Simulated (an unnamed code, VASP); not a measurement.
**Two plane-wave programs on CsBr**

```
Cs Br
1.0
     5.08143    0.00000    0.00000
    -2.54071    4.40065    0.00000
     0.00000    0.00000   12.45306
Cs Br
3 3
Cartesian
  0.0000 0.0000 0.0000
  0.0000 2.9338 4.1510
  2.5407 1.4669 8.3020
  2.5407 1.4669 2.0755
  0.0000 0.0000 6.2265
  0.0000 2.9338 10.3775
```

Alike in both runs: functional PBEsol; k mesh 9 × 9 × 4; occupations gaussian, width 0.1 eV; no spin polarisation.

The unnamed code relaxed the structure, and its values are those at the end. VASP's run is a single point on that final structure, the one shown.

```csv
,VASP,unnamed code
version,VASP 6.6.1,unnamed code
potentials or method,"VASP PAW PBE potentials, release 64 (Cs_sv, Br), cutoff 520 eV","scalar-relativistic, plane waves, PAW"
valence electrons in the cell,48,48
```

```csv
,VASP,unnamed code,unnamed code less VASP
gap on the k mesh at the Fermi level (eV),4.33,4.34,+0.012
least direct gap on the mesh (eV),4.33,4.34,+0.012
pressure (GPa),0.1,0.0,-0.04
```

VASP's potentials were made for PBE, not for PBEsol. The functional is the same, so the differences come from potentials, cutoffs and numerics.

Neither program's run includes spin-orbit coupling.

Run times:

|  | unnamed code | VASP |
| --- | --- | --- |
| wall time | 106 s | not given |
| run on | 1 thread | 1 core |
| processor | Intel Xeon 6975P-C (Granite Rapids) | Intel Xeon Platinum 8259CL (Skylake/Cascade Lake) |
| launch command | `dft run input.yaml --threads 1 --pin off --max-ram 2560MiB --backend cpu --events-out ev --progress --plain --runs-dir out` | `mpirun -np 1 vasp_std > vasp.out` |

Each time is that of a single run on a shared host, so it is rough. The unnamed code's time covers its whole relaxation, of 18 steps. The unnamed code was a development build. These times show the scale of the cost.
